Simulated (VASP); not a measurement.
# MoSe (F-43m) in VASP: notebook

The runs below take MoSe through single point, with r2SCAN+U.

Program: VASP 6.6.1. These are calculated values, not measurements. Logs are shortened: lines on timing, memory, paths and dates and some standing lists are left out, and cuts for length are marked.

## Step 1: The cell of the first run

Symmetry: F-43m, No. 216, cubic system. Conventional cell: a = 5.776 Å, b = 5.776 Å, c = 5.776 Å, α = 90.00°, β = 90.00°, γ = 90.00°. Within 3.3 Å of Mo (site symmetry -43m) lie 4 Se at 2.50 Å. Se (site symmetry -43m) has 4 Mo at 2.50 Å within 3.3 Å.

## Step 2: Single point, r2SCAN+U, collinear spin

POSCAR reads:

```
MoSe
1.0
    0.0000000000      2.8878343900      2.8878343900
    2.8878343900      0.0000000000      2.8878343900
    5.7756687801      5.7756687801      0.0000000000
Mo Se
2 2
Direct
    1.0000000000      0.0000000000      0.0000000000
    1.0000000000      0.0000000000      0.5000000000
    0.2500000000      0.2500000000      0.1250000000
    0.2500000000      0.2500000000      0.6250000000
```

INCAR.step1 reads:

```
PREC = Accurate
ENCUT = 520
ISMEAR = 0
SIGMA = 0.1
LREAL = False
LASPH = True
NELM = 150
ISPIN = 2
MAGMOM = 2 -2 0 0
LMAXMIX = 4
LDAU = True
LDAUTYPE = 2
LDAUL = 2 -1
LDAUU = 4.38 0
LDAUJ = 0 0
NBANDS = 32
GGA = PE
ALGO = Normal
EDIFF = 1E-4
LWAVE = True
LCHARG = False
KPAR = 4
```

INCAR.step2 reads:

```
PREC = Accurate
ENCUT = 520
EDIFF = 1E-7
ISMEAR = 0
SIGMA = 0.1
LREAL = False
LASPH = True
NELM = 150
ALGO = Normal
ISIF = 2
LWAVE = False
LCHARG = False
ISPIN = 2
MAGMOM = 2 -2 0 0
LORBIT = 11
LMAXMIX = 4
LDAU = True
LDAUTYPE = 2
LDAUL = 2 -1
LDAUU = 4.38 0
LDAUJ = 0 0
LDAUPRINT = 1
METAGGA = R2SCAN
LMIXTAU = True
NBANDS = 32
ISTART = 1
KPAR = 4
```

KPOINTS reads:

```
Automatic mesh
0
Gamma
  12 12 6
```

Potentials or basis: VASP PAW PBE potentials, release 64 (Mo_sv, Se).

Command:

```sh
$ cat potpaw_PBE.64/Mo_sv/POTCAR potpaw_PBE.64/Se/POTCAR > POTCAR
$ cp INCAR.step1 INCAR
$ mpirun -np 4 vasp_std > vasp.out
$ cp INCAR.step2 INCAR
$ mpirun -np 4 vasp_std > vasp.out
```

OUTCAR:

```text
PREC = Accurate
   ENCUT = 520
   EDIFF = 1E-7
   ISMEAR = 0
   LREAL = False
   LASPH = True
   NELM = 150
   ISIF = 2
   ISPIN = 2
   LORBIT = 11
   METAGGA = R2SCAN
   ISTART = 1

 ion  position               nearest neighbor table
   1  0.000  0.000  0.000-   3 2.50   3 2.50   3 2.50   4 2.50
   2  0.000  0.000  0.500-   4 2.50   4 2.50   4 2.50   3 2.50
   3  0.250  0.250  0.125-   1 2.50   1 2.50   1 2.50   2 2.50
   4  0.250  0.250  0.625-   2 2.50   2 2.50   2 2.50   1 2.50

  LATTYP: Found a trigonal (rhomboedric) cell.
 ALAT       =     7.0737207173
 COS(alpha) =     0.8333333333

  Lattice vectors:

 A1 = (   5.7756687801,   2.8878343901,  -2.8878343900)
 A2 = (   2.8878343901,   2.8878343901,  -5.7756687800)
 A3 = (   2.8878343901,   5.7756687801,  -2.8878343900)

Analysis of symmetry for initial positions (statically):
=====================================================================
 Subroutine PRICEL returns following result:

  LATTYP: Found a face centered cubic cell.
 ALAT       =     5.7756687800
[... 12 lines left out ...]
 Subroutine GETGRP returns: Found  6 space group operations
 (whereof  6 operations were pure point group operations)
 out of a pool of 12 trial point group operations.

The static configuration has the point symmetry C_3v.

Analysis of symmetry for dynamics (positions and initial velocities):
=====================================================================
 Subroutine PRICEL returns following result:

  LATTYP: Found a face centered cubic cell.
 ALAT       =     5.7756687800
[... 12 lines left out ...]
 Subroutine GETGRP returns: Found  6 space group operations
 (whereof  6 operations were pure point group operations)
 out of a pool of 12 trial point group operations.

The dynamic configuration has the point symmetry C_3v.

Analysis of structural, dynamic, and magnetic symmetry:
=====================================================================
 Subroutine PRICEL returns following result:

  LATTYP: Found a face centered cubic cell.
 ALAT       =     5.7756687800
[... 12 lines left out ...]
 Subroutine GETGRP returns: Found  6 space group operations
 (whereof  6 operations were pure point group operations)
 out of a pool of 12 trial point group operations.

The overall configuration has the point symmetry C_3v.

 Subroutine INISYM returns: Found  6 space group operations
 (whereof  6 operations are pure point group operations),
 and found     2 'primitive' translations

----------------------------------------------------------------------------------------

                                     Primitive cell

  volume of cell :      48.1667

  direct lattice vectors                    reciprocal lattice vectors
     0.000000000  2.887834390  2.887834390    -0.173140122  0.173140122  0.173140122
     2.887834390  0.000000000  2.887834390     0.173140122 -0.173140122  0.173140122
     2.887834390  2.887834390  0.000000000     0.173140122  0.173140122 -0.173140122

  length of vectors
     4.084014560  4.084014560  4.084014560     0.299887489  0.299887489  0.299887489

  position of ions in fractional coordinates (direct lattice)
     0.000000000  0.000000000  0.000000000
     0.250000000  0.250000000  0.250000000

  ion indices of the primitive-cell ions
   primitive index   ion index
                 1           1
                 2           3

----------------------------------------------------------------------------------------

 KPOINTS: Automatic mesh

Automatic generation of k-mesh.
 Grid dimensions read from file:
 generate k-points for:   12   12    6

 Generating k-lattice:

  Cartesian coordinates                     Fractional coordinates (reciprocal lattice)
    -0.014428344  0.014428344  0.014428344     0.083333333  0.000000000  0.000000000
     0.014428344 -0.014428344  0.014428344     0.000000000  0.083333333  0.000000000
     0.014428344  0.014428344 -0.014428344     0.000000000  0.000000000  0.166666667

  Length of vectors
     0.024990624  0.024990624  0.024990624

  Shift w.r.t. Gamma in fractional coordinates (k-lattice)
     0.000000000  0.000000000  0.000000000

[... 98 lines left out ...]
   METAGGA = R2SCAN    functional components
   LHFCALC =     F    Hartree Fock is set to
   AEXX    =    0.0000 exact exchange contribution
   IVDW    =     0    specifies the selected vdW correction
   LEPSILON=     F    determine dielectric tensor
   LRPA    =     F    only Hartree local field effects (RPA)
 spin polarized calculation
 Gauss-broadening in eV      SIGMA  =   0.10
  energy-cutoff  :      520.00
  volume of cell :       96.33
 maximum number of plane-waves:      2628
   NGX = 15   NGY = 15   NGZ = 31

 number of electron      40.0000000 magnetization      -0.0000000

atom =   1  type =  1  l = 2

 onsite density matrix

spin component  1

  0.6453 -0.0627  0.0062 -0.0627  0.0000
 -0.0627  0.6453  0.0031  0.0627 -0.0054
  0.0062  0.0031  0.8259  0.0031 -0.0000
 -0.0627  0.0627  0.0031  0.6453  0.0054
  0.0000 -0.0054 -0.0000  0.0054  0.8259

spin component  2

  0.1180 -0.0109 -0.0003 -0.0109 -0.0000
 -0.0109  0.1180 -0.0001  0.0109  0.0002
 -0.0003 -0.0001  0.0350 -0.0001  0.0000
 -0.0109  0.0109 -0.0001  0.1180 -0.0002
 -0.0000  0.0002  0.0000 -0.0002  0.0350

 occupancies and eigenvectors

  o =  0.0350  v =  0.0000  0.0000  0.0000  0.0000  0.0000 -0.0038 -0.0019 -1.0000 -0.0019  0.0001      0.0000  0.0000  0.0000  0.0000  0.0000  0.0000  0.0000  0.0000  0.0000  0.0000
  o =  0.0350  v =  0.0000  0.0000  0.0000  0.0000  0.0000  0.0000 -0.0033  0.0001  0.0033  1.0000      0.0000  0.0000  0.0000  0.0000  0.0000  0.0000  0.0000  0.0000  0.0000  0.0000
  o =  0.1072  v =  0.0000  0.0000  0.0000  0.0000  0.0000 -0.0000  0.7071  0.0000 -0.7071  0.0047      0.0000  0.0000  0.0000  0.0000  0.0000  0.0000  0.0000  0.0000  0.0000  0.0000
  o =  0.1072  v =  0.0000  0.0000  0.0000  0.0000  0.0000  0.8165  0.4083 -0.0047  0.4082  0.0000      0.0000  0.0000  0.0000  0.0000  0.0000  0.0000  0.0000  0.0000  0.0000  0.0000
  o =  0.1398  v =  0.0000  0.0000  0.0000  0.0000  0.0000 -0.5774  0.5774  0.0000  0.5774 -0.0000      0.0000  0.0000  0.0000  0.0000  0.0000  0.0000  0.0000  0.0000  0.0000  0.0000
  o =  0.5824  v =  0.0000 -0.7068 -0.0000  0.7068 -0.0312  0.0000  0.0000  0.0000  0.0000  0.0000      0.0000  0.0000  0.0000  0.0000  0.0000  0.0000  0.0000  0.0000  0.0000  0.0000
  o =  0.5824  v =  0.8161  0.4081 -0.0312  0.4080  0.0000  0.0000  0.0000  0.0000  0.0000  0.0000      0.0000  0.0000  0.0000  0.0000  0.0000  0.0000  0.0000  0.0000  0.0000  0.0000
  o =  0.7707  v =  0.5774 -0.5774  0.0000 -0.5774 -0.0000  0.0000  0.0000  0.0000  0.0000  0.0000      0.0000  0.0000  0.0000  0.0000  0.0000  0.0000  0.0000  0.0000  0.0000  0.0000
  o =  0.8261  v =  0.0255  0.0127  0.9995  0.0127  0.0000  0.0000  0.0000  0.0000  0.0000  0.0000      0.0000  0.0000  0.0000  0.0000  0.0000  0.0000  0.0000  0.0000  0.0000  0.0000
  o =  0.8261  v =  0.0000 -0.0221 -0.0000  0.0221  0.9995  0.0000  0.0000  0.0000  0.0000  0.0000      0.0000  0.0000  0.0000  0.0000  0.0000  0.0000  0.0000  0.0000  0.0000  0.0000

atom =   2  type =  1  l = 2

 onsite density matrix

spin component  1

  0.1180 -0.0109 -0.0003 -0.0109 -0.0000
 -0.0109  0.1180 -0.0001  0.0109  0.0002
 -0.0003 -0.0001  0.0350 -0.0001 -0.0000
 -0.0109  0.0109 -0.0001  0.1180 -0.0002
 -0.0000  0.0002 -0.0000 -0.0002  0.0350

spin component  2

  0.6453 -0.0627  0.0062 -0.0627  0.0000
 -0.0627  0.6453  0.0031  0.0627 -0.0054
  0.0062  0.0031  0.8259  0.0031 -0.0000
 -0.0627  0.0627  0.0031  0.6453  0.0054
  0.0000 -0.0054 -0.0000  0.0054  0.8259

 occupancies and eigenvectors

  o =  0.0350  v = -0.0038 -0.0019 -1.0000 -0.0019 -0.0000  0.0000  0.0000  0.0000  0.0000  0.0000      0.0000  0.0000  0.0000  0.0000  0.0000  0.0000  0.0000  0.0000  0.0000  0.0000
  o =  0.0350  v = -0.0000 -0.0033 -0.0000  0.0033  1.0000  0.0000  0.0000  0.0000  0.0000  0.0000      0.0000  0.0000  0.0000  0.0000  0.0000  0.0000  0.0000  0.0000  0.0000  0.0000
  o =  0.1072  v = -0.0000  0.7071  0.0000 -0.7071  0.0047  0.0000  0.0000  0.0000  0.0000  0.0000      0.0000  0.0000  0.0000  0.0000  0.0000  0.0000  0.0000  0.0000  0.0000  0.0000
  o =  0.1072  v =  0.8165  0.4083 -0.0047  0.4082  0.0000  0.0000  0.0000  0.0000  0.0000  0.0000      0.0000  0.0000  0.0000  0.0000  0.0000  0.0000  0.0000  0.0000  0.0000  0.0000
  o =  0.1398  v = -0.5774  0.5774  0.0000  0.5774 -0.0000  0.0000  0.0000  0.0000  0.0000  0.0000      0.0000  0.0000  0.0000  0.0000  0.0000  0.0000  0.0000  0.0000  0.0000  0.0000
  o =  0.5824  v =  0.0000  0.0000  0.0000  0.0000  0.0000  0.0000 -0.7068 -0.0000  0.7068 -0.0312      0.0000  0.0000  0.0000  0.0000  0.0000  0.0000  0.0000  0.0000  0.0000  0.0000
  o =  0.5824  v =  0.0000  0.0000  0.0000  0.0000  0.0000  0.8161  0.4081 -0.0312  0.4080  0.0000      0.0000  0.0000  0.0000  0.0000  0.0000  0.0000  0.0000  0.0000  0.0000  0.0000
  o =  0.7707  v =  0.0000  0.0000  0.0000  0.0000  0.0000  0.5774 -0.5774  0.0000 -0.5774  0.0000      0.0000  0.0000  0.0000  0.0000  0.0000  0.0000  0.0000  0.0000  0.0000  0.0000
  o =  0.8261  v =  0.0000  0.0000  0.0000  0.0000  0.0000  0.0255  0.0127  0.9995  0.0127 -0.0000      0.0000  0.0000  0.0000  0.0000  0.0000  0.0000  0.0000  0.0000  0.0000  0.0000
  o =  0.8261  v =  0.0000  0.0000  0.0000  0.0000  0.0000  0.0000 -0.0221  0.0000  0.0221  0.9995      0.0000  0.0000  0.0000  0.0000  0.0000  0.0000  0.0000  0.0000  0.0000  0.0000

 number of electron      40.0000000 magnetization       0.0000000

 Free energy of the ion-electron system (eV)
  ---------------------------------------------------
  ext. energy  EPLUGINS =         0.00000000
  ---------------------------------------------------
  free energy    TOTEN  =       -72.27616173 eV

  energy without entropy =      -72.26312255  energy(sigma->0) =      -72.26964214

 E-fermi :   6.0508     XC(G=0): -10.4270

 val. band max:        6.0374492866   @ k =   0.5000   0.1667   0.0000
 cond. band min:       6.0625659316   @ k =  -0.3333   0.1667   0.0000
 fundamental gap:      0.0251166450
 Fermi energy:         6.0508491759

 spin component 1

 k-point     1 :       0.0000    0.0000    0.0000
  band No.  band energies     occupation
      1     -58.0587      1.00000
      2     -55.4536      1.00000
      3     -31.7007      1.00000
      4     -31.7007      1.00000
      5     -31.6045      1.00000
      6     -28.7772      1.00000
[... 1673 lines left out ...]
     31      14.8517      0.00000
     32      15.1443      0.00000

 [... further k-points ...]

------------------------ aborting loop because EDIFF is reached ----------------------------------------

  FORCE on cell =-STRESS in cart. coord.  units (eV):
  Direction    XX          YY          ZZ          XY          YZ          ZX
  --------------------------------------------------------------------------------------
  -------------------------------------------------------------------------------------
  Total        7.9032196      7.9032196      7.9032196      1.0819322     -1.0819322     -1.0819322
  in kB      131.4430983    131.4430983    131.4430983     17.9942520    -17.9942520    -17.9942520
  external PRESSURE =     131.4430983 kB  Pullay stress =       0.0000000 kB

 VOLUME and BASIS-vectors are now :
 -----------------------------------------------------------------------------
  energy-cutoff  :      520.00
  volume of cell :       96.33
      direct lattice vectors                 reciprocal lattice vectors
     0.000000000  2.887834390  2.887834390    -0.173140122  0.173140122  0.173140122
     2.887834390  0.000000000  2.887834390     0.173140122 -0.173140122  0.173140122
     5.775668780  5.775668780  0.000000000     0.086570061  0.086570061 -0.086570061

 POSITION                                       TOTAL-FORCE (eV/Angst)
 -----------------------------------------------------------------------------------
      0.00000      0.00000      0.00000         0.247863      0.247863     -0.247863
      2.88783      2.88783      0.00000         0.247863      0.247863     -0.247863
      1.44392      1.44392      1.44392        -0.247863     -0.247863      0.247863
      4.33175      4.33175      1.44392        -0.247863     -0.247863      0.247863
 -----------------------------------------------------------------------------------
    total drift:                                0.000588      0.000588     -0.000617

  FREE ENERGIE OF THE ION-ELECTRON SYSTEM (eV)
  ---------------------------------------------------
  free  energy   TOTEN  =       -72.2761617255 eV

  energy  without entropy=      -72.2631225545  energy(sigma->0) =      -72.26964214

 total charge

# of ion       s       p       d       tot
------------------------------------------
    1        2.248   6.115   3.971  12.334
    2        2.248   6.115   3.971  12.334
    3        1.434   2.545   0.079   4.057
    4        1.434   2.545   0.079   4.057
--------------------------------------------------
tot          7.365  17.320   8.099  32.784

 magnetization (x)

# of ion       s       p       d       tot
------------------------------------------
    1        0.049   0.040   3.140   3.229
    2       -0.049  -0.040  -3.140  -3.229
    3       -0.006  -0.130   0.029  -0.108
    4        0.006   0.130  -0.029   0.108
--------------------------------------------------
tot          0.000   0.000   0.000   0.000
```

Wall time 25 min (4 MPI ranks of Oxide Virtual Turin-like, shared host); peak memory 0.58 GiB.

What came out:

* Free energy: -72.2762 eV
* Pressure: 13.1 GPa
* Band gap on the k mesh: zero (filled and empty bands overlap)
* Net moment: 0.00 μB per cell
* Site moments: Mo +3.23, -3.23; Se -0.11, +0.11 μB
* Valence electrons inside the program's atomic spheres: Mo 12.33; Se 4.06

Stress tensor (GPa, compression positive):
```
13.14  1.80 -1.80
 1.80 13.14 -1.80
-1.80 -1.80 13.14
```

Levels at points of the mesh, in eV from the Fermi level:
Spin up:
| k point | band 18 | band 19 | band 20 | band 21 | band 22 | band 23 |
| --- | --- | --- | --- | --- | --- | --- |
| (0.00, 0.00, 0.00) | -2.83 | -0.45 | 1.13 | 1.56 | 1.56 | 2.79 |
| (0.50, 0.00, 0.00) | -2.50 | -1.86 | -1.01 | 0.08 | 1.67 | 2.44 |
| (0.00, 0.00, 0.50) | -3.02 | -0.03 | 1.28 | 1.28 | 2.51 | 3.15 |
| (0.50, 0.00, 0.50) | -2.51 | -1.76 | -1.61 | 0.06 | 1.84 | 2.94 |
Spin down:
| k point | band 17 | band 18 | band 19 | band 20 | band 21 | band 22 | band 23 | band 24 |
| --- | --- | --- | --- | --- | --- | --- | --- | --- |
| (0.00, 0.00, 0.00) | -2.83 | -2.83 | -0.45 | 1.13 | 1.56 | 1.56 | 2.79 | 2.79 |
| (0.50, 0.00, 0.00) | -2.79 | -2.50 | -1.86 | -1.01 | 0.08 | 1.67 | 2.44 | 3.17 |
| (0.00, 0.00, 0.50) | -3.02 | -3.02 | -0.03 | 1.28 | 1.28 | 2.51 | 3.15 | 3.48 |
| (0.50, 0.00, 0.50) | -2.77 | -2.51 | -1.76 | -1.61 | 0.06 | 1.84 | 2.94 | 3.36 |

Eigenvalues of the final occupation matrices:
| site | spin | trace | eigenvalues |
| --- | --- | --- | --- |
| site 1 d | 1 | 3.59 | 0.58 0.58 0.77 0.83 0.83 |
| site 1 d | 2 | 0.42 | 0.03 0.03 0.11 0.11 0.14 |
| site 2 d | 1 | 0.42 | 0.03 0.03 0.11 0.11 0.14 |
| site 2 d | 2 | 3.59 | 0.58 0.58 0.77 0.83 0.83 |

Caveat: the cell stands under pressure; the PAW data sets were made with another functional, which shifts forces and pressure a little.

## Step 3: Single point, r2SCAN+U, collinear spin

POSCAR reads:

```
MoSe
1.0
    0.0000000000      2.9582969925      2.9582969925
    2.9582969925      0.0000000000      2.9582969925
    2.9582969925      2.9582969925      0.0000000000
Mo Se
1 1
Direct
    0.0000000000      0.0000000000      0.0000000000
    0.2500000000      0.2500000000      0.2500000000
```

INCAR.step1 reads:

```
PREC = Accurate ; ENCUT = 550
ISMEAR = 0 ; SIGMA = 0.1
LREAL = False ; LASPH = True
NELM = 200 ; ISPIN = 2
MAGMOM = 2 0 ; LMAXMIX = 4
LDAU = True ; LDAUTYPE = 2
LDAUL = 2 -1 ; LDAUU = 4.38 0
LDAUJ = 0 0 ; NBANDS = 21
GGA = PE ; ALGO = Normal
EDIFF = 1E-5 ; LWAVE = True
LCHARG = False ; GGA_COMPAT = False
```

INCAR.step2 reads:

```
PREC = Accurate ; ENCUT = 550
EDIFF = 1E-6 ; ISMEAR = 0
SIGMA = 0.1 ; LREAL = False
LASPH = True ; NELM = 200
ALGO = Normal ; ISIF = 2
LWAVE = False ; LCHARG = False
ISPIN = 2 ; MAGMOM = 2 0
LORBIT = 11 ; LMAXMIX = 4
LDAU = True ; LDAUTYPE = 2
LDAUL = 2 -1 ; LDAUU = 4.38 0
LDAUJ = 0 0 ; LDAUPRINT = 1
METAGGA = R2SCAN ; LMIXTAU = True
NBANDS = 21 ; ISTART = 1
GGA_COMPAT = False
```

KPOINTS reads:

```
regular mesh
0
Gamma
  12 12 12
```

Potentials or basis: VASP PAW PBE potentials, release 64 (Mo_sv, Se).

Command:

```sh
$ cat potpaw_PBE.64/Mo_sv/POTCAR potpaw_PBE.64/Se/POTCAR > POTCAR
$ cp INCAR.step1 INCAR
$ mpirun -np 1 vasp_std > vasp.out
$ cp INCAR.step2 INCAR
$ mpirun -np 1 vasp_std > vasp.out
```

Run time: 12 min. Hardware: 1 thread of Oxide Virtual Turin-like, shared host; peak memory 0.27 GiB.

The run converged. Its results:

```
Free energy                                           : -36.3812 eV
Pressure                                              : 9.8 GPa
Band gap on the k mesh                                : zero (filled and empty bands overlap)
Net moment                                            : 4.00 μB per cell
Site moments                                          : Mo +3.61; Se -0.17 μB
Valence electrons inside the program's atomic spheres : Mo 12.31; Se 4.00
```

Levels at points of the mesh, in eV from the Fermi level:
Spin up:
| k point | band 10 | band 11 | band 12 | band 13 | band 14 | band 15 |
| --- | --- | --- | --- | --- | --- | --- |
| (0.00, 0.00, 0.00) | -3.36 | 0.27 | 2.21 | 2.21 | 2.21 | 6.48 |
| (0.50, 0.00, 0.00) | -3.00 | -2.23 | 0.46 | 0.46 | 2.82 | 6.85 |
| (0.50, 0.50, 0.00) | -2.89 | -2.31 | -1.31 | -1.31 | 4.01 | 5.58 |
Spin down:
| k point | band 4 | band 5 | band 6 | band 7 | band 8 | band 9 | band 10 | band 11 | band 12 | band 13 |
| --- | --- | --- | --- | --- | --- | --- | --- | --- | --- | --- |
| (0.00, 0.00, 0.00) | -34.38 | -15.12 | -4.04 | -4.04 | -4.04 | 1.66 | 2.89 | 2.89 | 5.82 | 5.82 |
| (0.50, 0.00, 0.00) | -34.38 | -14.60 | -5.44 | -3.87 | -3.87 | 2.58 | 3.13 | 3.13 | 4.19 | 4.19 |
| (0.50, 0.50, 0.00) | -34.39 | -14.43 | -5.54 | -3.81 | -3.81 | 0.60 | 2.48 | 3.66 | 3.66 | 4.09 |

Eigenvalues of the final occupation matrices:
```tsv
site	spin	trace	eigenvalues
site 1 d	1	3.76	0.71 0.71 0.71 0.82 0.82
site 1 d	2	0.25	0.02 0.02 0.07 0.07 0.07
```

Caveat: the cell stands under pressure; the PAW data sets were made with another functional, which shifts forces and pressure a little.

(Part 1 of 2 ends here.)

The gap in the log of VASP goes by the Fermi energy; the results here count the filled bands.